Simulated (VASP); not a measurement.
Wanted: the native input for a VASP 6.6.1 run.

```yaml
Task: single point
Functional: PBE
Potentials_or_basis: VASP PAW PBE potentials, release 64 (Sm_3, Ta_pv, I), 4f in core
Cutoff: 500 eV
k_mesh: 4 × 4 × 4
Occupations: gaussian, width 0.1 eV
Spin: no spin polarisation
Dipole_correction: no
Further_INCAR_settings: ALGO = Normal; EDIFF = 1e-06; NBANDS = 40
```

The structure of Sm4TaI lies in POSCAR:

```
Sm4TaI
1.0
    4.7443956400      0.0000000000      0.0000000000
    0.0000000000      4.7443956400      0.0000000000
    0.0000000000      0.0000000000      6.7177191000
Sm Ta I
4 1 1
Direct
    0.5000000000      0.0000000000      0.7458124800
    0.0000000000      0.5000000000      0.2541875200
    0.5000000000      0.0000000000      0.2541875200
    0.0000000000      0.5000000000      0.7458124800
    0.0000000000      0.0000000000      0.0000000000
    0.5000000000      0.5000000000      0.5000000000
```

The cell was generated, and may not be a known phase.

One way to write it, as run:

INCAR

```
SYSTEM = Sm4TaI
PREC = Accurate
ENCUT = 500
EDIFF = 1E-6
ISMEAR = 0
SIGMA = 0.1
LREAL = .FALSE.
LASPH = .TRUE.
NELM = 200
ALGO = Normal
ISIF = 2
LWAVE = .FALSE.
LCHARG = .TRUE.
GGA = PE
LELF = .TRUE.
LVHAR = .TRUE.
NBANDS = 40
GGA_COMPAT = .FALSE.
LMAXMIX = 6
```

KPOINTS

```
regular mesh
0
G
  4 4 4
  0 0 0
```

Potentials or basis: VASP PAW PBE potentials, release 64 (Sm_3, Ta_pv, I), 4f in core.

Launch:

```console
$ cat potpaw_PBE.64/Sm_3/POTCAR potpaw_PBE.64/Ta_pv/POTCAR potpaw_PBE.64/I/POTCAR > POTCAR
$ mpirun -np 1 vasp_std > vasp.out
```

Results of the run:

```yaml
Pressure: 20.3 GPa
Largest_force: 1.767 eV/Å
Band_gap_on_the_k_mesh: zero (bands 31 and 32 overlap by 0.26 eV)
```

Caveat: the cell stands under pressure; spin-orbit coupling is left out, which moves the levels of the heavy elements; the 4f electrons are frozen in the core, so they carry no moment and show no levels; the run has no spin polarisation; forces of over 1 eV/Å act on the atoms, so gaps and moduli don't describe the material at rest.

Wall time 50 s on 1 thread of Intel(R) Xeon(R) 6975P-C (Granite Rapids), with other jobs on the host, peak memory 0.29 GiB.
